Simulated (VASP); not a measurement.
# ZnO (P6_3mc) in VASP: single point with LDA

Aim: the single point of ZnO with LDA.

Everything below comes from runs of VASP 6.6.1. Logs are shortened: lines on timing, memory, paths and dates and some standing lists are left out, and cuts for length are marked.

## 1. The cell of the first run

It takes space group P6_3mc (No. 186, hexagonal). The conventional cell has a = 3.249 Å, b = 3.249 Å, c = 5.206 Å, α = 90.00°, β = 90.00°, γ = 120.00°. Within 2.6 Å of Zn (site symmetry 3m) lie 4 O at 1.97 to 1.98 Å. Within 2.6 Å of O (site symmetry 3m) lie 4 Zn at 1.97 to 1.98 Å.

## 2. Single point, LDA

Input file INCAR:

```
PREC = Accurate ; ENCUT = 600
EDIFF = 1E-6 ; ISMEAR = 0
SIGMA = 0.1 ; LREAL = False
LASPH = True ; NELM = 120
ALGO = Normal ; ISIF = 2
LWAVE = False ; LCHARG = False
NBANDS = 26 ; GGA_COMPAT = False
```

Input file KPOINTS:

```
regular mesh
0
Gamma
  6 6 4
```

Input file POSCAR:

```
ZnO
1.0
    3.2493080000      0.0000000000      0.0000000000
   -1.6246540000      2.8139832727      0.0000000000
    0.0000000000      0.0000000000      5.2057090000
Zn O
2 2
Direct
    0.3333333333      0.6666666667      0.5000000000
    0.6666666667      0.3333333333      0.0000000000
    0.6666666667      0.3333333333      0.3790100000
    0.3333333333      0.6666666667      0.8790100000
```

Potentials or basis: VASP PAW LDA potentials, release 64 (Zn, O).

Started as:

```bash
cat potpaw_LDA.64/Zn/POTCAR potpaw_LDA.64/O/POTCAR > POTCAR
mpirun -np 1 vasp_std > vasp.out
```

OUTCAR:

```text
PREC = Accurate
   ENCUT = 600
   EDIFF = 1E-6
   ISMEAR = 0
   LREAL = False
   LASPH = True
   NELM = 120
   ISIF = 2

 ion  position               nearest neighbor table
   1  0.333  0.667  0.500-   4 1.97   3 1.98   3 1.98   3 1.98
   2  0.667  0.333  0.000-   3 1.97   4 1.98   4 1.98   4 1.98
   3  0.667  0.333  0.379-   2 1.97   1 1.98   1 1.98   1 1.98
   4  0.333  0.667  0.879-   1 1.97   2 1.98   2 1.98   2 1.98

  LATTYP: Found a hexagonal cell.
 ALAT       =     3.2493080000
 C/A-ratio  =     1.6020977390

  Lattice vectors:

 A1 = (   3.2493080000,   0.0000000000,   0.0000000000)
 A2 = (  -1.6246540000,   2.8139832727,   0.0000000000)
 A3 = (   0.0000000000,   0.0000000000,   5.2057090000)

Analysis of symmetry for initial positions (statically):
=====================================================================
 Subroutine PRICEL returns:
 Original cell was already a primitive cell.

 Routine SETGRP: Setting up the symmetry group for a
 hexagonal supercell.

 Subroutine GETGRP returns: Found 12 space group operations
 (whereof  6 operations were pure point group operations)
 out of a pool of 24 trial point group operations.

The static configuration has the point symmetry C_3v.
 The point group associated with its full space group is C_6v.

Analysis of symmetry for dynamics (positions and initial velocities):
=====================================================================
 Subroutine PRICEL returns:
 Original cell was already a primitive cell.

 Routine SETGRP: Setting up the symmetry group for a
 hexagonal supercell.

 Subroutine GETGRP returns: Found 12 space group operations
 (whereof  6 operations were pure point group operations)
 out of a pool of 24 trial point group operations.

The dynamic configuration has the point symmetry C_3v.
 The point group associated with its full space group is C_6v.

 Subroutine INISYM returns: Found 12 space group operations
 (whereof  6 operations are pure point group operations),
 and found     1 'primitive' translations

----------------------------------------------------------------------------------------

                                     Primitive cell

  volume of cell :      47.5984

  direct lattice vectors                    reciprocal lattice vectors
     3.249308000  0.000000000  0.000000000     0.307757836  0.177684070  0.000000000
    -1.624654000  2.813983273  0.000000000     0.000000000  0.355368139  0.000000000
     0.000000000  0.000000000  5.205709000     0.000000000  0.000000000  0.192096792

  length of vectors
     3.249308000  3.249308000  5.205709000     0.355368139  0.355368139  0.192096792

  position of ions in fractional coordinates (direct lattice)
     0.333333333  0.666666667  0.500000000
     0.666666667  0.333333333  0.000000000
     0.666666667  0.333333333  0.379010000
     0.333333333  0.666666667  0.879010000

  ion indices of the primitive-cell ions
   primitive index   ion index
                 1           1
                 2           2
                 3           3
                 4           4

----------------------------------------------------------------------------------------

 KPOINTS: regular mesh

Automatic generation of k-mesh.
 Grid dimensions read from file:
 generate k-points for:    6    6    4

 Generating k-lattice:

  Cartesian coordinates                     Fractional coordinates (reciprocal lattice)
     0.051292973  0.029614012  0.000000000     0.166666667  0.000000000  0.000000000
     0.000000000  0.059228023  0.000000000     0.000000000  0.166666667  0.000000000
     0.000000000  0.000000000  0.048024198     0.000000000  0.000000000  0.250000000

  Length of vectors
     0.059228023  0.059228023  0.048024198

  Shift w.r.t. Gamma in fractional coordinates (k-lattice)
     0.000000000  0.000000000  0.000000000

 Subroutine IBZKPT returns following result:
 ===========================================

 Found     21 irreducible k-points:

 Following reciprocal coordinates:
            Coordinates               Weight
  0.000000  0.000000  0.000000      1.000000
  0.166667  0.000000  0.000000      6.000000
  0.333333 -0.000000  0.000000      6.000000
  0.500000  0.000000  0.000000      3.000000
  0.166667  0.166667  0.000000      6.000000
  0.333333  0.166667  0.000000     12.000000
[... 13 lines left out ...]
  0.333333  0.166667  0.500000     12.000000
  0.333333  0.333333  0.500000      2.000000
   k-points           NKPTS =     21   k-points in BZ     NKDIM =     21   number of bands    NBANDS=     26
   number of dos      NEDOS =    301   number of ions     NIONS =      4
   total plane-waves  NPLWV =  32928
   dimension x,y,z NGX =    28 NGY =   28 NGZ =   42
   dimension x,y,z NGXF=    56 NGYF=   56 NGZF=   84
   ions per type =               2   2
   NGX,Y,Z   is equivalent  to a cutoff of  14.33, 14.33, 13.41 a.u.
   NGXF,Y,Z  is equivalent  to a cutoff of  28.65, 28.65, 26.83 a.u.
 SYSTEM =  unknown system
   PREC   = accura    normal or accurate (medium, high low for compatibility)
   ISTART =      0    job   : 0-new  1-cont  2-samecut
   ICHARG =      2    charge: 1-file 2-atom 10-const
   ISPIN  =      1    spin polarized calculation?
   LNONCOLLINEAR =      F non collinear calculations
   LSORBIT =      F    spin-orbit coupling
   LASPH  =      T    aspherical Exc in radial PAW
   ENCUT  =  600.0 eV  44.10 Ry    6.64 a.u.   6.49  6.49 10.40*2*pi/ulx,y,z
   NELM   =    120;   NELMIN=  2; NELMDL= -5     # of ELM steps
   EDIFF  = 0.1E-05   stopping-criterion for ELM
   LREAL  =      F    real-space projection
   EDIFFG = 0.1E-04   stopping-criterion for IOM
   NSW    =      0    number of steps for IOM
   IBRION =     -1    ionic relax: 0-MD 1-quasi-New 2-CG
   NFREE  =      0    steps in history (QN), initial steepest desc. (CG)
   ISIF   =      2    stress and relaxation
   ISYM   =      2    0-nonsym 1-usesym 2-fastsym
   POTIM  = 0.5000    time-step for ionic-motion
   TEBEG  =    0.0;   TEEND  =   0.0 temperature during run
   PSTRESS=    0.0 pullay stress
   NELECT =      36.0000    total number of electrons
   NUPDOWN=      -1.0000    fix difference up-down
   EMIN   =  10.00;   EMAX   =-10.00  energy-range for DOS
   EFERMI =   0.00;   METHOD = LEGACY
   ISMEAR =     0;   SIGMA  =   0.10  broadening in eV -4-tet -1-fermi 0-gaus
   EFERMI_NEDOS =   21; number of points for ismear=-14 and -15
   IALGO  =     38    algorithm
   IMIX   =      4    mixing-type and parameters
     AMIX     =   0.40;   BMIX     =  1.00
     AMIX_MAG =   1.60;   BMIX_MAG =  1.00
  volume/ion in A,a.u.               =      11.90        80.30
  Fermi-wavevector in a.u.,A,eV,Ry     =   1.491574  2.818667 30.270160  2.224794
  Thomas-Fermi vector in A             =   2.604212
   LORBIT       =      0    0 simple, 1 ext, 2 COOP (PROOUT), +10 PAW based schemes
   GGA     = CA    functional components
   LHFCALC =     F    Hartree Fock is set to
   AEXX    =    0.0000 exact exchange contribution
   IVDW    =     0    specifies the selected vdW correction
   LEPSILON=     F    determine dielectric tensor
   LRPA    =     F    only Hartree local field effects (RPA)
 non-spin polarized calculation
 Gauss-broadening in eV      SIGMA  =   0.10
  energy-cutoff  :      600.00
  volume of cell :       47.60
 maximum number of plane-waves:      1616
 NGX is ok and might be reduce to    28

 number of electron      36.0000008 magnetization

 Free energy of the ion-electron system (eV)
  ---------------------------------------------------
  ext. energy  EPLUGINS =         0.00000000
  ---------------------------------------------------
  free energy    TOTEN  =       -21.12378405 eV

  energy without entropy =      -21.12378404  energy(sigma->0) =      -21.12378404

 E-fermi :   1.2514     XC(G=0): -11.4629

 val. band max:        0.8755167056   @ k =   0.0000   0.0000   0.0000
 cond. band min:       1.6175956497   @ k =   0.0000   0.0000   0.0000
 fundamental gap:      0.7420789441
 Fermi energy:         1.2514354081

 k-point     1 :       0.0000    0.0000    0.0000
  band No.  band energies     occupation
      1     -16.9237      2.00000
      2     -16.1466      2.00000
      3      -4.8901      2.00000
      4      -4.8901      2.00000
      5      -4.8527      2.00000
      6      -4.8216      2.00000
[... 18 lines left out ...]
     25      14.7990      0.00000
     26      14.7990      0.00000

 k-point     2 :       0.1667    0.0000    0.0000
  band No.  band energies     occupation
      1     -16.7694      2.00000
      2     -16.0818      2.00000
      3      -5.0437      2.00000
      4      -4.8097      2.00000
      5      -4.7878      2.00000
      6      -4.7147      2.00000
[... 18 lines left out ...]
     25      14.7906      0.00000
     26      14.9925      0.00000

 k-point     3 :       0.3333   -0.0000    0.0000
  band No.  band energies     occupation
      1     -16.4208      2.00000
      2     -15.9744      2.00000
      3      -5.2018      2.00000
      4      -4.8425      2.00000
      5      -4.6822      2.00000
      6      -4.4890      2.00000
[... 18 lines left out ...]
     25      14.0706      0.00000
     26      14.7510      0.00000

 k-point     4 :       0.5000    0.0000    0.0000
  band No.  band energies     occupation
      1     -16.1979      2.00000
      2     -15.9596      2.00000
      3      -5.1269      2.00000
      4      -4.9263      2.00000
      5      -4.6418      2.00000
      6      -4.2654      2.00000
[... 18 lines left out ...]
     25      13.8735      0.00000
     26      14.8917      0.00000

 k-point     5 :       0.1667    0.1667    0.0000
  band No.  band energies     occupation
      1     -16.5163      2.00000
      2     -15.9962      2.00000
      3      -5.0907      2.00000
      4      -4.8854      2.00000
      5      -4.6749      2.00000
      6      -4.6182      2.00000
[... 18 lines left out ...]
     25      13.2544      0.00000
     26      15.9226      0.00000

 k-point     6 :       0.3333    0.1667    0.0000
  band No.  band energies     occupation
      1     -16.2068      2.00000
      2     -15.9547      2.00000
      3      -5.0266      2.00000
      4      -4.7775      2.00000
      5      -4.6274      2.00000
      6      -4.4171      2.00000
[... 340 lines left out ...]
 k-point    18 :       0.5000    0.0000    0.5000
  band No.  band energies     occupation
      1     -16.0682      2.00000
      2     -16.0682      2.00000
      3      -5.3179      2.00000
      4      -5.3179      2.00000
      5      -4.4069      2.00000
      6      -4.4069      2.00000
[... 18 lines left out ...]
     25      14.3568      0.00000
     26      14.3568      0.00000

 k-point    19 :       0.1667    0.1667    0.5000
  band No.  band energies     occupation
      1     -16.2543      2.00000
      2     -16.2543      2.00000
      3      -5.2388      2.00000
      4      -5.2388      2.00000
      5      -4.6732      2.00000
      6      -4.6732      2.00000
[... 18 lines left out ...]
     25      14.1357      0.00000
     26      14.1357      0.00000

 k-point    20 :       0.3333    0.1667    0.5000
  band No.  band energies     occupation
      1     -16.0707      2.00000
      2     -16.0707      2.00000
      3      -5.1795      2.00000
      4      -5.1795      2.00000
      5      -4.5471      2.00000
      6      -4.5471      2.00000
[... 18 lines left out ...]
     25      14.9003      0.00000
     26      14.9003      0.00000

 k-point    21 :       0.3333    0.3333    0.5000
  band No.  band energies     occupation
      1     -16.0103      2.00000
      2     -16.0103      2.00000
      3      -4.9374      2.00000
      4      -4.9374      2.00000
      5      -4.6864      2.00000
      6      -4.6864      2.00000
[... 18 lines left out ...]
     25      16.3999      0.00000
     26      16.4045      0.00000

------------------------ aborting loop because EDIFF is reached ----------------------------------------

  FORCE on cell =-STRESS in cart. coord.  units (eV):
  Direction    XX          YY          ZZ          XY          YZ          ZX
  --------------------------------------------------------------------------------------
  -------------------------------------------------------------------------------------
  Total       -2.0432801     -2.0432801     -1.5177601      0.0000000      0.0000000      0.0000000
  in kB      -68.7774706    -68.7774706    -51.0882997      0.0000000      0.0000000      0.0000000
  external PRESSURE =     -62.8810803 kB  Pullay stress =       0.0000000 kB

 VOLUME and BASIS-vectors are now :
 -----------------------------------------------------------------------------
  energy-cutoff  :      600.00
  volume of cell :       47.60
      direct lattice vectors                 reciprocal lattice vectors
     3.249308000  0.000000000  0.000000000     0.307757836  0.177684070  0.000000000
    -1.624654000  2.813983273  0.000000000     0.000000000  0.355368139  0.000000000
     0.000000000  0.000000000  5.205709000     0.000000000  0.000000000  0.192096792

 POSITION                                       TOTAL-FORCE (eV/Angst)
 -----------------------------------------------------------------------------------
     -0.00000      1.87599      2.60285        -0.000000     -0.000000     -0.055319
      1.62465      0.93799      0.00000        -0.000000     -0.000000     -0.055319
      1.62465      0.93799      1.97302        -0.000000      0.000000      0.055319
     -0.00000      1.87599      4.57587         0.000000     -0.000000      0.055319
 -----------------------------------------------------------------------------------
    total drift:                                0.000000      0.000000     -0.000659

  FREE ENERGIE OF THE ION-ELECTRON SYSTEM (eV)
  ---------------------------------------------------
  free  energy   TOTEN  =       -21.1237840450 eV

  energy  without entropy=      -21.1237840438  energy(sigma->0) =      -21.12378404
```

It took 32 s on 1 thread of Intel Xeon 8481C, shared host; peak memory 0.16 GiB.

What came out:

```
Free energy            : -21.1238 eV
Pressure               : -6.3 GPa
Largest force          : 0.055 eV/Å
Band gap on the k mesh : 0.74 eV
```

Forces in eV/Å, atoms in the order of the input:
```
Zn   0.000  0.000 -0.055
Zn   0.000  0.000 -0.055
O    0.000  0.000  0.055
O    0.000  0.000  0.055
```

Caveat: the cell stands under tension; semilocal functionals underestimate gaps, and a narrow one can read as zero.
